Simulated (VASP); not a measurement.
# SiGe3 (P-4m2) in VASP: notebook

The runs below take SiGe3 through single point, with PBE, r2SCAN.

All numbers are computed with VASP 6.6.1; they aren't measurements. Logs are shortened: lines on timing, memory, paths and dates and some standing lists are left out, and cuts for length are marked.

### Step 1. The cell of the first run

It takes space group P-4m2 (No. 115, tetragonal). Conventional cell: a = 4.059 Å, b = 4.059 Å, c = 5.714 Å, α = 90.00°, β = 90.00°, γ = 90.00°. Within 3.2 Å of Si (site symmetry -4m2) lie 4 Ge at 2.46 Å. Ge (site symmetry 2mm) has 2 Si at 2.46 Å and 2 Ge at 2.50 Å within 3.2 Å. Ge (site symmetry -4m2) has 4 Ge at 2.50 Å within 3.3 Å.

### Step 2. Single point, PBE (volume changed by +3%)

INCAR reads:

```
SYSTEM = SiGe3
PREC = Accurate
ENCUT = 520
EDIFF = 1E-7
ISMEAR = 0
SIGMA = 0.01
LREAL = .False.
LASPH = .True.
NELM = 80
ALGO = Normal
ISIF = 2
LWAVE = .False.
LCHARG = .False.
GGA = PE
NBANDS = 31
```

KPOINTS reads:

```
regular mesh
0
Gamma
  6 6 4
  0 0 0
```

POSCAR reads:

```
SiGe3
1.0
    4.0588251610      0.0000000000      0.0000000000
    0.0000000000      4.0588251610      0.0000000000
    0.0000000000      0.0000000000      5.7138956253
Si Ge
1 3
Direct
    0.0000000000      0.0000000000      0.0000000000
    0.0000000000      0.5000000000      0.2435039931
    0.5000000000      0.5000000000      0.5000000000
    0.5000000000      0.0000000000      0.7564960069
```

Potentials or basis: VASP PAW PBE potentials, release 64 (Si, Ge_d).

The run is started by

```console
> cat potpaw_PBE.64/Si/POTCAR potpaw_PBE.64/Ge_d/POTCAR > POTCAR
> mpirun -np 1 vasp_std > vasp.out
```

OUTCAR:

```text
SYSTEM = SiGe3
   PREC = Accurate
   ENCUT = 520
   EDIFF = 1E-7
   ISMEAR = 0
   LREAL = .False.
   LASPH = .True.
   NELM = 80
   ISIF = 2
   GGA = PE

 ion  position               nearest neighbor table
   1  0.000  0.000  0.000-   2 2.46   4 2.46   2 2.46   4 2.46
   2  0.000  0.500  0.244-   1 2.46   1 2.46   3 2.50   3 2.50
   3  0.500  0.500  0.500-   2 2.50   4 2.50   4 2.50   2 2.50
   4  0.500  0.000  0.756-   1 2.46   1 2.46   3 2.50   3 2.50

  LATTYP: Found a simple tetragonal cell.
 ALAT       =     4.0588251610
 C/A-ratio  =     1.4077708200

  Lattice vectors:

 A1 = (   4.0588251610,   0.0000000000,   0.0000000000)
 A2 = (   0.0000000000,   4.0588251610,   0.0000000000)
 A3 = (   0.0000000000,   0.0000000000,   5.7138956253)

Analysis of symmetry for initial positions (statically):
=====================================================================
 Subroutine PRICEL returns:
 Original cell was already a primitive cell.

 Routine SETGRP: Setting up the symmetry group for a
 simple tetragonal supercell.

 Subroutine GETGRP returns: Found  8 space group operations
 (whereof  8 operations were pure point group operations)
 out of a pool of 16 trial point group operations.

The static configuration has the point symmetry D_2d.

Analysis of symmetry for dynamics (positions and initial velocities):
=====================================================================
 Subroutine PRICEL returns:
 Original cell was already a primitive cell.

 Routine SETGRP: Setting up the symmetry group for a
 simple tetragonal supercell.

 Subroutine GETGRP returns: Found  8 space group operations
 (whereof  8 operations were pure point group operations)
 out of a pool of 16 trial point group operations.

The dynamic configuration has the point symmetry D_2d.

 Subroutine INISYM returns: Found  8 space group operations
 (whereof  8 operations are pure point group operations),
 and found     1 'primitive' translations

----------------------------------------------------------------------------------------

                                     Primitive cell

  volume of cell :      94.1311

  direct lattice vectors                    reciprocal lattice vectors
     4.058825161  0.000000000  0.000000000     0.246376713  0.000000000  0.000000000
     0.000000000  4.058825161  0.000000000     0.000000000  0.246376713  0.000000000
     0.000000000  0.000000000  5.713895625     0.000000000  0.000000000  0.175011947

  length of vectors
     4.058825161  4.058825161  5.713895625     0.246376713  0.246376713  0.175011947

  position of ions in fractional coordinates (direct lattice)
     0.000000000  0.000000000  0.000000000
     0.000000000  0.500000000  0.243503993
     0.500000000  0.500000000  0.500000000
     0.500000000  0.000000000  0.756496007

  ion indices of the primitive-cell ions
   primitive index   ion index
                 1           1
                 2           2
                 3           3
                 4           4

----------------------------------------------------------------------------------------

 KPOINTS: regular mesh

Automatic generation of k-mesh.
 Grid dimensions read from file:
 generate k-points for:    6    6    4

 Generating k-lattice:

  Cartesian coordinates                     Fractional coordinates (reciprocal lattice)
     0.041062785  0.000000000  0.000000000     0.166666667  0.000000000  0.000000000
     0.000000000  0.041062785  0.000000000     0.000000000  0.166666667  0.000000000
     0.000000000  0.000000000  0.043752987     0.000000000  0.000000000  0.250000000

  Length of vectors
     0.041062785  0.041062785  0.043752987

  Shift w.r.t. Gamma in fractional coordinates (k-lattice)
     0.000000000  0.000000000  0.000000000

 Subroutine IBZKPT returns following result:
 ===========================================

 Found     30 irreducible k-points:

 Following reciprocal coordinates:
            Coordinates               Weight
  0.000000  0.000000  0.000000      1.000000
  0.166667  0.000000  0.000000      4.000000
  0.333333  0.000000  0.000000      4.000000
  0.500000  0.000000  0.000000      2.000000
  0.166667  0.166667  0.000000      4.000000
  0.333333  0.166667  0.000000      8.000000
[... 16 lines left out ...]
  0.333333  0.000000  0.500000      4.000000
  0.500000  0.000000  0.500000      2.000000
 [... further k-points ...]
   k-points           NKPTS =     30   k-points in BZ     NKDIM =     30   number of bands    NBANDS=     31
   number of dos      NEDOS =    301   number of ions     NIONS =      4
   total plane-waves  NPLWV =  37800
   dimension x,y,z NGX =    30 NGY =   30 NGZ =   42
   dimension x,y,z NGXF=    60 NGYF=   60 NGZF=   84
   ions per type =               1   3
   NGX,Y,Z   is equivalent  to a cutoff of  12.29, 12.29, 12.22 a.u.
   NGXF,Y,Z  is equivalent  to a cutoff of  24.58, 24.58, 24.44 a.u.
 SYSTEM =  SiGe3
   PREC   = accura    normal or accurate (medium, high low for compatibility)
   ISTART =      0    job   : 0-new  1-cont  2-samecut
   ICHARG =      2    charge: 1-file 2-atom 10-const
   ISPIN  =      1    spin polarized calculation?
   LNONCOLLINEAR =      F non collinear calculations
   LSORBIT =      F    spin-orbit coupling
   LASPH  =      T    aspherical Exc in radial PAW
   ENCUT  =  520.0 eV  38.22 Ry    6.18 a.u.   7.55  7.55 10.62*2*pi/ulx,y,z
   NELM   =     80;   NELMIN=  2; NELMDL= -5     # of ELM steps
   EDIFF  = 0.1E-06   stopping-criterion for ELM
   LREAL  =      F    real-space projection
   EDIFFG = 0.1E-05   stopping-criterion for IOM
   NSW    =      0    number of steps for IOM
   IBRION =     -1    ionic relax: 0-MD 1-quasi-New 2-CG
   NFREE  =      0    steps in history (QN), initial steepest desc. (CG)
   ISIF   =      2    stress and relaxation
   ISYM   =      2    0-nonsym 1-usesym 2-fastsym
   POTIM  = 0.5000    time-step for ionic-motion
   TEBEG  =    0.0;   TEEND  =   0.0 temperature during run
   PSTRESS=    0.0 pullay stress
   NELECT =      46.0000    total number of electrons
   NUPDOWN=      -1.0000    fix difference up-down
   EMIN   =  10.00;   EMAX   =-10.00  energy-range for DOS
   EFERMI =   0.00;   METHOD = LEGACY
   ISMEAR =     0;   SIGMA  =   0.01  broadening in eV -4-tet -1-fermi 0-gaus
   EFERMI_NEDOS =   21; number of points for ismear=-14 and -15
   IALGO  =     38    algorithm
   IMIX   =      4    mixing-type and parameters
     AMIX     =   0.40;   BMIX     =  1.00
     AMIX_MAG =   1.60;   BMIX_MAG =  1.00
  volume/ion in A,a.u.               =      23.53       158.81
  Fermi-wavevector in a.u.,A,eV,Ry     =   1.289485  2.436774 22.623396  1.662773
  Thomas-Fermi vector in A             =   2.421375
   LORBIT       =      0    0 simple, 1 ext, 2 COOP (PROOUT), +10 PAW based schemes
   GGA     = PE    functional components
   LHFCALC =     F    Hartree Fock is set to
   AEXX    =    0.0000 exact exchange contribution
   IVDW    =     0    specifies the selected vdW correction
   LEPSILON=     F    determine dielectric tensor
   LRPA    =     F    only Hartree local field effects (RPA)
 non-spin polarized calculation
 Gauss-broadening in eV      SIGMA  =   0.01
  energy-cutoff  :      520.00
  volume of cell :       94.13
 maximum number of plane-waves:      2566
   NGX = 15   NGY = 15   NGZ = 21

 number of electron      45.9999949 magnetization

 Free energy of the ion-electron system (eV)
  ---------------------------------------------------
  ext. energy  EPLUGINS =         0.00000000
  ---------------------------------------------------
  free energy    TOTEN  =       -18.87186252 eV

  energy without entropy =      -18.87186252  energy(sigma->0) =      -18.87186252

 E-fermi :   4.5763     XC(G=0):  -9.5026

 val. band max:        4.5342416288   @ k =   0.0000   0.0000   0.0000
 cond. band min:       4.6290546563   @ k =   0.5000   0.0000   0.5000
 fundamental gap:      0.0948130275
 Fermi energy:         4.5763003278

 k-point     1 :       0.0000    0.0000    0.0000
  band No.  band energies     occupation
      1     -20.0776      2.00000
      2     -20.0776      2.00000
      3     -20.0346      2.00000
      4     -20.0232      2.00000
      5     -19.9953      2.00000
      6     -19.9344      2.00000
[... 23 lines left out ...]
     30      11.1348      0.00000
     31      13.1324      0.00000

 k-point     2 :       0.1667    0.0000    0.0000
  band No.  band energies     occupation
      1     -20.0808      2.00000
      2     -20.0786      2.00000
      3     -20.0346      2.00000
      4     -20.0123      2.00000
      5     -19.9950      2.00000
      6     -19.9326      2.00000
[... 23 lines left out ...]
     30      11.9325      0.00000
     31      12.0893      0.00000

 k-point     3 :       0.3333    0.0000    0.0000
  band No.  band energies     occupation
      1     -20.0806      2.00000
      2     -20.0770      2.00000
      3     -20.0412      2.00000
      4     -19.9994      2.00000
      5     -19.9944      2.00000
      6     -19.9335      2.00000
[... 23 lines left out ...]
     30      10.5798      0.00000
     31      10.8044      0.00000

 k-point     4 :       0.5000    0.0000    0.0000
  band No.  band energies     occupation
      1     -20.0815      2.00000
      2     -20.0665      2.00000
      3     -20.0522      2.00000
      4     -19.9971      2.00000
      5     -19.9941      2.00000
      6     -19.9339      2.00000
[... 635 lines left out ...]
     30       9.5133      0.00000
     31       9.6390      0.00000

 k-point    23 :       0.3333    0.0000    0.5000
  band No.  band energies     occupation
      1     -20.0799      2.00000
      2     -20.0767      2.00000
      3     -20.0416      2.00000
      4     -19.9997      2.00000
      5     -19.9957      2.00000
      6     -19.9331      2.00000
[... 23 lines left out ...]
     30      10.9791      0.00000
     31      11.5077      0.00000

 k-point    24 :       0.5000    0.0000    0.5000
  band No.  band energies     occupation
      1     -20.0806      2.00000
      2     -20.0660      2.00000
      3     -20.0526      2.00000
      4     -19.9973      2.00000
      5     -19.9960      2.00000
      6     -19.9341      2.00000
[... 23 lines left out ...]
     30      11.6258      0.00000
     31      11.8690      0.00000

 [... further k-points ...]

------------------------ aborting loop because EDIFF is reached ----------------------------------------

  FORCE on cell =-STRESS in cart. coord.  units (eV):
  Direction    XX          YY          ZZ          XY          YZ          ZX
  --------------------------------------------------------------------------------------
  -------------------------------------------------------------------------------------
  Total       -1.1278575     -1.1278575     -1.1287791      0.0000000      0.0000000      0.0000000
  in kB      -19.1969324    -19.1969324    -19.2126175      0.0000000      0.0000000      0.0000000
  external PRESSURE =     -19.2021608 kB  Pullay stress =       0.0000000 kB

 VOLUME and BASIS-vectors are now :
 -----------------------------------------------------------------------------
  energy-cutoff  :      520.00
  volume of cell :       94.13
      direct lattice vectors                 reciprocal lattice vectors
     4.058825161  0.000000000  0.000000000     0.246376713  0.000000000  0.000000000
     0.000000000  4.058825161  0.000000000     0.000000000  0.246376713  0.000000000
     0.000000000  0.000000000  5.713895625     0.000000000  0.000000000  0.175011947

 POSITION                                       TOTAL-FORCE (eV/Angst)
 -----------------------------------------------------------------------------------
      0.00000      0.00000      0.00000         0.000000     -0.000000      0.000000
      0.00000      2.02941      1.39136         0.000000     -0.000000     -0.002516
      2.02941      2.02941      2.85695         0.000000      0.000000      0.000000
      2.02941      0.00000      4.32254        -0.000000     -0.000000      0.002516
 -----------------------------------------------------------------------------------
    total drift:                                0.000000      0.000000      0.000000

  FREE ENERGIE OF THE ION-ELECTRON SYSTEM (eV)
  ---------------------------------------------------
  free  energy   TOTEN  =       -18.8718625189 eV

  energy  without entropy=      -18.8718625189  energy(sigma->0) =      -18.87186252
```

It took 69 s on 1 thread of Intel Xeon Platinum 8488C (Sapphire Rapids), shared host; peak memory 0.22 GiB.

What came out:

| Property | Result |
| --- | --- |
| Free energy | -18.8719 eV |
| Pressure | -1.9 GPa |
| Band gap on the k mesh | 0.09 eV, indirect (least direct gap 0.17 eV) |

Forces in eV/Å, atoms in the order of the input:
```
Si   0.000  0.000  0.000
Ge   0.000  0.000 -0.003
Ge   0.000  0.000  0.000
Ge   0.000  0.000  0.003
```

Levels at points of the mesh, in eV from the valence-band top:
```
           k point  band 19  band 20  band 21  band 22  band 23  band 24  band 25  band 26  band 27  band 28
(0.00, 0.00, 0.00)    -2.84    -2.84    -0.02     0.00     0.00     0.17     0.76     0.91     2.52     2.52
(0.50, 0.00, 0.00)    -5.89    -3.58    -3.48    -1.55    -1.22     1.82     2.12     4.51     4.68     4.87
(0.50, 0.50, 0.00)    -7.86    -2.88    -2.79    -2.79    -2.71     0.59     0.79     0.79     1.27     8.73
(0.00, 0.00, 0.50)    -4.10    -2.03    -2.03    -1.71    -1.71     0.87     1.26     2.71     2.83     5.40
(0.50, 0.00, 0.50)    -6.92    -1.48    -1.27    -1.23    -1.10     0.09     0.52     3.41     3.54     3.64
(0.50, 0.50, 0.50)    -7.76    -3.62    -3.59    -3.57    -3.57     4.10     4.10     4.27     4.48     4.55
```

(Part 1 of 2 ends here.)
